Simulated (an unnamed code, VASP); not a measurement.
**Two plane-wave programs on NbOs3Au**

```
CELL_PARAMETERS angstrom
4.72760 0.00000 0.00000
0.00000 4.72760 0.00000
0.00000 0.00000 4.72760
ATOMIC_POSITIONS crystal
Nb 0.00000 0.00000 0.00000
Os 0.00000 0.50000 0.50000
Os 0.50000 0.00000 0.50000
Os 0.50000 0.50000 0.00000
Au 0.50000 0.50000 0.50000
```

Alike in both runs: task single point; functional PBE; k mesh 6 × 6 × 6; occupations gaussian, width 0.1 eV; no spin polarisation.

|  | VASP | unnamed code |
| --- | --- | --- |
| version | VASP 6.6.1 | unnamed code |
| potentials or method | VASP PAW PBE potentials, release 64 (Nb_sv, Os, Au) | scalar-relativistic, plane waves, PAW |
| plane-wave cutoff (eV) | 600 | 420 |
| valence electrons in the cell | 48 | 80 |

|  | VASP | unnamed code | unnamed code less VASP |
| --- | --- | --- | --- |
| gap on the k mesh at the Fermi level (eV) | none | none | - |
| pressure (GPa) | -0.3 | 0.1 | +0.40 |

A gap of «none» marks a metal or a gap that the smearing closes. VASP's potentials hold 48 valence electrons a cell and the unnamed code's 80, so a difference there can come from the potentials and not from the codes.

Neither program's run includes spin-orbit coupling.

Time and hardware:

- unnamed code: 4.8 s of wall time on 1 thread of an Arm Neoverse V1, started by `dft run input.yaml --threads 1 --pin off --max-ram 2560MiB --backend cpu --events-out ev --progress --plain --runs-dir out`.

Each time is that of a single run on a host shared with other jobs, which can slow it. A time includes anything else that the run computed. The unnamed code was a development build. These times show the scale of the cost.
